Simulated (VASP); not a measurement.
# AlNi3 (Pm-3m) in VASP: single point with PBE

Aim: the single point of AlNi3 with PBE.

All numbers are computed with VASP 6.6.1; they aren't measurements. Logs are shortened: lines on timing, memory, paths and dates and some standing lists are left out, and cuts for length are marked.

**1. The cell of the first run**

The structure is cubic, space group Pm-3m (No. 221). The conventional cell has a = 3.523 Å, b = 3.523 Å, c = 3.523 Å, α = 90.00°, β = 90.00°, γ = 90.00°. Al (site symmetry m-3m) has 12 Ni at 2.49 Å within 3.3 Å. Within 3.3 Å of Ni (site symmetry 4/mmm) lie 4 Al at 2.49 Å and 8 Ni at 2.49 Å.

**2. Single point, PBE, collinear spin, ferromagnetic start**

The input, INCAR:

```
  ALGO = Normal
  EDIFF = 1E-6
  ENCUT = 600
  GGA = PE
  GGA_COMPAT = False
  ISIF = 2
  ISMEAR = -1
  ISPIN = 2
  LASPH = True
  LCHARG = False
  LMAXMIX = 4
  LORBIT = 11
  LREAL = False
  LWAVE = False
  MAGMOM = 0 1.5 1.5 1.5
  NBANDS = 28
  NELM = 200
  PREC = Accurate
  SIGMA = 0.05
```

The input, KPOINTS:

```
k-points
0
Gamma
  9 9 9
```

The input, POSCAR:

```
AlNi3
1.0
    3.5230547267      0.0000000000      0.0000000000
    0.0000000000      3.5230547267      0.0000000000
    0.0000000000      0.0000000000      3.5230547267
Al Ni
1 3
Direct
    0.0000000000      0.0000000000      0.0000000000
    0.0000000000      0.5000000000      0.5000000000
    0.5000000000      0.0000000000      0.5000000000
    0.5000000000      0.5000000000      0.0000000000
```

Potentials or basis: VASP PAW PBE potentials, release 64 (Al, Ni).

Started as:

```
$ cat potpaw_PBE.64/Al/POTCAR potpaw_PBE.64/Ni/POTCAR > POTCAR
$ mpirun -np 1 vasp_std > vasp.out
```

OUTCAR:

```text
EDIFF = 1E-6
   ENCUT = 600
   GGA = PE
   ISIF = 2
   ISMEAR = -1
   ISPIN = 2
   LASPH = True
   LORBIT = 11
   LREAL = False
   NELM = 200
   PREC = Accurate

 ion  position               nearest neighbor table
   1  0.000  0.000  0.000-   2 2.49   3 2.49   4 2.49   2 2.49   3 2.49   2 2.49   4 2.49   2 2.49
                             3 2.49   4 2.49   3 2.49   4 2.49
   2  0.000  0.500  0.500-   1 2.49   3 2.49   4 2.49   1 2.49   4 2.49   1 2.49   3 2.49   1 2.49
                             3 2.49   4 2.49   4 2.49   3 2.49
   3  0.500  0.000  0.500-   1 2.49   2 2.49   4 2.49   1 2.49   4 2.49   2 2.49   4 2.49   4 2.49
                             1 2.49   2 2.49   1 2.49   2 2.49
   4  0.500  0.500  0.000-   1 2.49   2 2.49   3 2.49   2 2.49   3 2.49   1 2.49   3 2.49   3 2.49
                             1 2.49   2 2.49   2 2.49   1 2.49

  LATTYP: Found a simple cubic cell.
 ALAT       =     3.5230547267

  Lattice vectors:

 A1 = (   3.5230547267,   0.0000000000,   0.0000000000)
 A2 = (   0.0000000000,   3.5230547267,   0.0000000000)
 A3 = (   0.0000000000,   0.0000000000,   3.5230547267)

Analysis of symmetry for initial positions (statically):
=====================================================================
 Subroutine PRICEL returns:
 Original cell was already a primitive cell.

 Routine SETGRP: Setting up the symmetry group for a
 simple cubic supercell.

 Subroutine GETGRP returns: Found 48 space group operations
 (whereof 48 operations were pure point group operations)
 out of a pool of 48 trial point group operations.

The static configuration has the point symmetry O_h .

Analysis of symmetry for dynamics (positions and initial velocities):
=====================================================================
 Subroutine PRICEL returns:
 Original cell was already a primitive cell.

 Routine SETGRP: Setting up the symmetry group for a
 simple cubic supercell.

 Subroutine GETGRP returns: Found 48 space group operations
 (whereof 48 operations were pure point group operations)
 out of a pool of 48 trial point group operations.

The dynamic configuration has the point symmetry O_h .

Analysis of structural, dynamic, and magnetic symmetry:
=====================================================================
 Subroutine PRICEL returns:
 Original cell was already a primitive cell.

 Routine SETGRP: Setting up the symmetry group for a
 simple cubic supercell.

 Subroutine GETGRP returns: Found 48 space group operations
 (whereof 48 operations were pure point group operations)
 out of a pool of 48 trial point group operations.
[... 132 lines left out ...]
   AEXX    =    0.0000 exact exchange contribution
   IVDW    =     0    specifies the selected vdW correction
   LEPSILON=     F    determine dielectric tensor
   LRPA    =     F    only Hartree local field effects (RPA)
 spin polarized calculation
  energy-cutoff  :      600.00
  volume of cell :       43.73
 maximum number of plane-waves:      1480
   NGX = 15   NGY = 15   NGZ = 15

 number of electron      32.9999980 magnetization       0.6629593

 Free energy of the ion-electron system (eV)
  ---------------------------------------------------
  ext. energy  EPLUGINS =         0.00000000
  ---------------------------------------------------
  free energy    TOTEN  =       -21.87453131 eV

  energy without entropy =      -21.84587516  energy(sigma->0) =      -21.86020323

 E-fermi :   9.9345     XC(G=0): -12.8538

 val. band max:        9.9335712230   @ k =   0.2222   0.1111   0.0000
 cond. band min:       9.9395434517   @ k =   0.0000   0.0000   0.0000
 fundamental gap:      0.0059722287
 Fermi energy:         9.9344966973

 spin component 1

 k-point     1 :       0.0000    0.0000    0.0000
  band No.  band energies     occupation
      1      -0.2367      1.00000
      2       5.4591      1.00000
      3       6.1454      1.00000
      4       6.1454      1.00000
      5       6.5151      1.00000
      6       6.5151      1.00000
[... 733 lines left out ...]
     27      24.2287      0.00000
     28      25.6389      0.00000

 [... further k-points ...]

 spin component 2

 k-point     1 :       0.0000    0.0000    0.0000
  band No.  band energies     occupation
      1      -0.2638      1.00000
      2       5.5311      1.00000
      3       6.2872      1.00000
      4       6.2872      1.00000
      5       6.7805      1.00000
      6       6.7805      1.00000
[... 733 lines left out ...]
     27      24.2334      0.00000
     28      25.6564      0.00000

 [... further k-points ...]

------------------------ aborting loop because EDIFF is reached ----------------------------------------

  FORCE on cell =-STRESS in cart. coord.  units (eV):
  Direction    XX          YY          ZZ          XY          YZ          ZX
  --------------------------------------------------------------------------------------
  -------------------------------------------------------------------------------------
  Total        1.9856065      1.9856065      1.9856065      0.0000000     -0.0000000      0.0000000
  in kB       72.7521128     72.7521128     72.7521128      0.0000000     -0.0000000      0.0000000
  external PRESSURE =      72.7521128 kB  Pullay stress =       0.0000000 kB

 VOLUME and BASIS-vectors are now :
 -----------------------------------------------------------------------------
  energy-cutoff  :      600.00
  volume of cell :       43.73
      direct lattice vectors                 reciprocal lattice vectors
     3.523054727  0.000000000  0.000000000     0.283844583  0.000000000  0.000000000
     0.000000000  3.523054727  0.000000000     0.000000000  0.283844583  0.000000000
     0.000000000  0.000000000  3.523054727     0.000000000  0.000000000  0.283844583

 POSITION                                       TOTAL-FORCE (eV/Angst)
 -----------------------------------------------------------------------------------
      0.00000      0.00000      0.00000         0.000000      0.000000      0.000000
      0.00000      1.76153      1.76153         0.000000      0.000000      0.000000
      1.76153      0.00000      1.76153         0.000000      0.000000      0.000000
      1.76153      1.76153      0.00000         0.000000      0.000000      0.000000
 -----------------------------------------------------------------------------------
    total drift:                                0.000000      0.000000      0.000000

  FREE ENERGIE OF THE ION-ELECTRON SYSTEM (eV)
  ---------------------------------------------------
  free  energy   TOTEN  =       -21.8745313120 eV

  energy  without entropy=      -21.8458751554  energy(sigma->0) =      -21.86020323

 total charge

# of ion       s       p       d       tot
------------------------------------------
    1        0.412   0.406   0.000   0.818
    2        0.507   0.545   8.396   9.448
    3        0.507   0.545   8.396   9.448
    4        0.507   0.545   8.396   9.448
--------------------------------------------------
tot          1.933   2.041  25.189  29.162

 magnetization (x)

# of ion       s       p       d       tot
------------------------------------------
    1       -0.001  -0.007   0.000  -0.008
    2       -0.003  -0.009   0.247   0.235
    3       -0.003  -0.009   0.247   0.235
    4       -0.003  -0.009   0.247   0.235
--------------------------------------------------
tot         -0.009  -0.035   0.742   0.698
```

Run time: 99 s. Hardware: 1 thread of Intel Xeon 8481C, shared host; peak memory 0.22 GiB.

What came out:

```yaml
Free_energy: -21.8745 eV
Pressure: 7.3 GPa
Net_moment: 0.66 μB per cell
Site_moments: Al -0.01; Ni +0.23 μB
Valence_electrons_inside_the_program's_atomic_spheres: Al 0.82; Ni 9.45
```

Caveat: the cell stands under pressure.
